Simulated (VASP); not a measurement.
A run of VASP 6.6.1:

The input INCAR:

```
  PREC = Accurate
  ENCUT = 560
  EDIFF = 1E-6
  ISMEAR = 0
  SIGMA = 0.1
  LREAL = False
  LASPH = True
  NELM = 120
  ALGO = Normal
  ISIF = 2
  LWAVE = False
  LCHARG = False
  GGA = PS
  NBANDS = 14
  GGA_COMPAT = False
```

File KPOINTS:

```
Automatic mesh
0
Gamma
  18 18 18
```

Contents of POSCAR:

```
Ir
1.0
    0.0000000000      1.9150345145      1.9150345145
    1.9150345145      0.0000000000      1.9150345145
    1.9150345145      1.9150345145      0.0000000000
Ir
1
Direct
    0.0000000000      0.0000000000      0.0000000000
```

Potentials or basis: VASP PAW PBE potentials, release 64 (Ir_sv_GW).

Launch:

```bash
$ cat potpaw_PBE.64/Ir_sv_GW/POTCAR > POTCAR
$ mpirun -np 1 vasp_std > vasp.out
```

Hardware: 1 thread of AMD EPYC 7R13 Processor (Zen 3), with other jobs on the host.

**Question.** Estimate the wall time of this run.

**Answer.** Run time: 38 s on 1 thread of AMD EPYC 7R13 Processor (Zen 3), on a shared host, peak memory 0.15 GiB. Counts: scf iterations 12, k points 195.
